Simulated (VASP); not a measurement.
A run of VASP 6.6.1:

File INCAR:

```
PREC     = Accurate       # precision mode
ENCUT    = 520            # plane-wave cutoff, eV
EDIFF    = 1E-6           # SCF threshold, eV
ISMEAR   = 0              # smearing method
SIGMA    = 0.1            # smearing width, eV
LREAL    = F              # projectors in reciprocal space
LASPH    = T              # aspherical terms in the spheres
NELM     = 100            # most SCF steps
ALGO     = Normal         # electronic algorithm
ISIF     = 2              # what is computed and relaxed
LWAVE    = F              # write WAVECAR
LCHARG   = F              # write CHGCAR
GGA      = CA             # functional
NBANDS   = 16             # bands
```

KPOINTS

```
regular mesh
0
Gamma
  15 15 12
```

POSCAR

```
TaS
1.0
    3.1791823369      0.0000000000      0.0000000000
   -1.5895911685      2.7532526671      0.0000000000
    0.0000000000      0.0000000000      3.5293367130
Ta S
1 1
Direct
    0.6666666700      0.3333333300      0.0000000000
    0.0000000000      0.0000000000      0.5000000000
```

Potentials or basis: VASP PAW LDA potentials, release 64 (Ta_pv, S).

The run is started by

```sh
$ cat potpaw_LDA.64/Ta_pv/POTCAR potpaw_LDA.64/S/POTCAR > POTCAR
$ mpirun -np 1 vasp_std > vasp.out
```

Hardware: 1 thread of Intel(R) Xeon(R) 6975P-C (Granite Rapids), on a shared host.

Problem. How long does it take, and how much memory?

Solution. Wall time 20 s on 1 thread of Intel(R) Xeon(R) 6975P-C (Granite Rapids), with other jobs on the host, peak memory 0.2 GiB. Counts: scf iterations 12, k points 189.
